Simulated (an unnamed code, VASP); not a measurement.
**One calculation of B3Pd, two programs**

File INCAR:

```
PREC = Accurate ; ENCUT = 500
EDIFF = 1E-7 ; ISMEAR = 0
SIGMA = 0.2 ; LREAL = F
LASPH = T ; NELM = 120
ALGO = Normal ; ISIF = 3
LWAVE = F ; LCHARG = F
GGA = PE ; IBRION = 2
NSW = 36 ; EDIFFG = -0.08
GGA_COMPAT = F ; NELMIN = 4
```

Contents of KPOINTS:

```
Automatic mesh
0
Gamma
  6 6 6
```

Contents of POSCAR:

```
B3Pd
1.0
    3.3114185900      0.0000000000      0.0000000000
    0.0000000000      3.3114185900      0.0000000000
    0.0000000000      0.0000000000      3.3114185900
B Pd
3 1
Direct
    0.0000000000      0.5000000000      0.5000000000
    0.5000000000      0.0000000000      0.5000000000
    0.5000000000      0.5000000000      0.0000000000
    0.0000000000      0.0000000000      0.0000000000
```

Input for the unnamed code:

```yaml
crystal:
  lattice:
    - [3.31141859, 0.0, 0.0]
    - [0.0, 3.31141859, 0.0]
    - [0.0, 0.0, 3.31141859]
  atoms:
    - { symbol: B, position: [0.0, 0.5, 0.5] }
    - { symbol: B, position: [0.5, 0.0, 0.5] }
    - { symbol: B, position: [0.5, 0.5, 0.0] }
    - { symbol: Pd, position: [0.0, 0.0, 0.0] }
basis:
  ecutwfc: 420
kpoints:
  mp_grid: { grid: [6, 6, 6] }
hamiltonian:
  xc: pbe
scf:
  occupations: { method: gaussian, width: 0.2 }
  lower_state_search: "off"
output:
  forces: true
  stress: true
  eigenvalues: true
relax:
  adjacent_minimum: "off"
  f_tol: 0.08
  max_steps: 16
  cell: { stress_tol: 0.8 }
```

Change from the starting cell: species swapped into the AlNi3 type (Pm-3m, No. 221).

Alike in both runs: task relaxation of cell and atoms; functional PBE; k mesh 6 × 6 × 6; occupations gaussian, width 0.2 eV; no spin polarisation.

|  | VASP | unnamed code |
| --- | --- | --- |
| version | VASP 6.6.1 | unnamed code |
| potentials or method | VASP PAW PBE potentials, release 64 (B, Pd) | scalar-relativistic, plane waves, PAW |
| plane-wave cutoff (eV) | 500 | 420 |
| valence electrons in the cell | 19 | 27 |

|  | VASP | unnamed code | unnamed code less VASP |
| --- | --- | --- | --- |
| gap on the k mesh at the Fermi level, each at its own relaxed structure (eV) | none | none | - |
| relaxed volume (Å³/atom) | 8.85 | 8.88 | +0.025 |
| relaxed length of the cell vector where the two differ most in proportion (Å) | 3.284 | 3.287 | +0.0030 |

A gap of «none» marks a metal or a gap that the smearing closes. VASP's potentials hold 19 valence electrons a cell and the unnamed code's 27, so a difference there can come from the potentials and not from the codes.

Cost of the runs:

|  | unnamed code | VASP |
| --- | --- | --- |
| wall time | 3 s | not given |
| run on | 1 thread | 1 core |
| processor | Arm Neoverse V2 | Intel Xeon 8259CL |
| launch command | `dft run input.yaml --threads 1 --pin off --max-ram 2560MiB --backend cpu --events-out ev --progress --plain --runs-dir out` | `mpirun -np 1 vasp_std > vasp.out` |

Each run was timed once on a shared host, so it is rough. The unnamed code's time covers its whole relaxation, of 3 steps. The unnamed code was a development build.
